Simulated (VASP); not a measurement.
Set up this calculation in VASP 6.6.1, as the native input.

- Task: single point
- Functional: PBE
- Potentials or basis: VASP PAW PBE potentials, release 64 (Pr_3, W_sv, Cl), 4f in core
- Cutoff: 500 eV
- k mesh: 12 × 12 × 10
- Occupations: gaussian, width 0.1 eV
- Spin: no spin polarisation
- Dipole correction: no
- Further INCAR settings: ALGO = Normal; EDIFF = 1e-06; NBANDS = 28

The structure of PrWCl2 lies in POSCAR:

```
PrWCl2
1.0
    4.6977266194      0.0000000000      0.0000000000
   -2.3488633097      4.0683505925      0.0000000000
    0.0000000000      0.0000000000      5.5101637006
Pr W Cl
1 1 2
Direct
    0.0000000000      0.0000000000      0.0000000000
    0.0000000000      0.0000000000      0.5000000000
    0.3333333333      0.6666666667      0.5000000000
    0.6666666667      0.3333333333      0.5000000000
```

The cell was generated, and may not be a known phase.

The input as run:

INCAR

```
PREC     = Accurate       # precision mode
ENCUT    = 500            # plane-wave cutoff, eV
EDIFF    = 1E-6           # SCF threshold, eV
ISMEAR   = 0              # smearing method
SIGMA    = 0.1            # smearing width, eV
LREAL    = F              # projectors in reciprocal space
LASPH    = T              # aspherical terms in the spheres
NELM     = 200            # most SCF steps
ALGO     = Normal         # electronic algorithm
ISIF     = 2              # what is computed and relaxed
LWAVE    = F              # write WAVECAR
LCHARG   = F              # write CHGCAR
GGA      = PE             # functional
NBANDS   = 28             # bands
GGA_COMPAT= F            
LMAXMIX  = 6              # l up to which the mixer works
```

KPOINTS

```
Automatic mesh
0
Gamma
  12 12 10
```

Potentials or basis: VASP PAW PBE potentials, release 64 (Pr_3, W_sv, Cl), 4f in core.

Run with:

```bash
$ cat potpaw_PBE.64/Pr_3/POTCAR potpaw_PBE.64/W_sv/POTCAR potpaw_PBE.64/Cl/POTCAR > POTCAR
$ mpirun -np 1 vasp_std > vasp.out
```

It gave:

| Property | Result |
| --- | --- |
| Pressure | 0.0 GPa |
| Band gap on the k mesh | zero (an odd number of electrons rules out a gap without spin polarisation) |

Caveat: spin-orbit coupling is left out, which moves the levels of the heavy elements; the 4f electrons are frozen in the core, so they carry no moment and show no levels; an odd number of electrons without spin polarisation forces a metal; a magnetic or distorted state may lie lower; the run has no spin polarisation.

Wall time 3.6 min on 1 thread of AMD EPYC 7R13 Processor (Zen 3), with other jobs on the host, peak memory 0.41 GiB.
